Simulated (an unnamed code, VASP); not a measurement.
One calculation of SnTe, two programs

The input INCAR:

```
SYSTEM = SnTe
  PREC = Accurate
  ENCUT = 500
  EDIFF = 1E-6
  ISMEAR = -1
  SIGMA = 0.01
  LREAL = .False.
  LASPH = .True.
  NELM = 200
  ALGO = Normal
  ISIF = 2
  LWAVE = .False.
  LCHARG = .False.
  LNONCOLLINEAR = .True.
  MAGMOM = 0 0 0 0 0 0
  LORBIT = 11
  LSORBIT = .True.
  GGA_COMPAT = .False.
  LORBMOM = .True.
  GGA = PS
  NBANDS = 32
```

The input KPOINTS:

```
Automatic mesh
0
Gamma
  10 10 10
  0 0 0
```

File POSCAR:

```
SnTe
1.0
    3.0699079444      3.0699079444      0.0000000000
   -3.0699079444      3.0699079444      0.0000000000
    0.0000000000      3.0699079444      3.0699079444
Sn Te
1 1
Direct
    0.0000000000      0.0000000000      0.0000000000
    0.5000000000      0.5000000000      0.0000000000
```

Input for the unnamed code:

```yaml
crystal:
  lattice:
    - [3.06990794444, 3.06990794444, 0.0]
    - [-3.06990794444, 3.06990794444, 0.0]
    - [0.0, 3.06990794444, 3.06990794444]
  atoms:
    - { symbol: Sn, position: [0.0, 0.0, 0.0] }
    - { symbol: Te, position: [0.5, 0.5, 0.0] }
kpoints:
  mp_grid: { grid: [10, 10, 10] }
scf:
  occupations: { method: fermi_dirac, width: 0.01 }
  convergence: { dr2_threshold: 1.0e-10 }
hamiltonian:
  xc: pbesol
  pseudopotentials: { kind: all_electron, lapw: { basis_error: 0.0005 } }
magnetization:
  noncollinear: true
  spin_orbit: true
output:
  forces: true
  stress: true
  eigenstates:
    kpoints:
      - [0.0, 0.0, 0.0]
      - [0.5, 0.0, 0.0]
      - [0.0, 0.5, 0.5]
      - [0.0, -0.5, 0.0]
      - [0.5, 0.0, 0.5]
      - [-0.5, -0.5, -0.5]
      - [-0.5, 0.5, 0.0]
      - [0.0, 0.0, -0.5]
  eigenvalues: true
```

Alike in both runs: task single point; functional PBEsol; k mesh 10 × 10 × 10; occupations fermi-dirac, width 0.01 eV; non-collinear spin, spin-orbit coupling.

|  | VASP | unnamed code |
| --- | --- | --- |
| version | VASP 6.6.1 | unnamed code |
| potentials or method | VASP PAW PBE potentials, release 64 (Sn_d, Te), cutoff 500 eV | all-electron LAPW |

```tsv
	VASP	unnamed code	unnamed code less VASP
pressure (GPa)	4.0	4.0	-0.05
```

VASP's potentials were made for PBE, not for PBEsol. The unnamed code ran all-electron here, and VASP with PAW potentials.

Cost of the runs:

|  | unnamed code | VASP |
| --- | --- | --- |
| wall time | 72 s | not given |
| run on | 1 thread | 1 core |
| processor | Intel Xeon 6975P-C (Granite Rapids) | AMD EPYC 9755 |
| launch command | `dft run input.yaml --threads 1 --pin off --max-ram 3072MiB --backend cpu --events-out ev --progress --plain --runs-dir out` | `mpirun -np 1 vasp_ncl > vasp.out` |

Each time is that of a single run on a shared host, so it is rough. A time includes anything else that the run computed. The unnamed code was a development build.
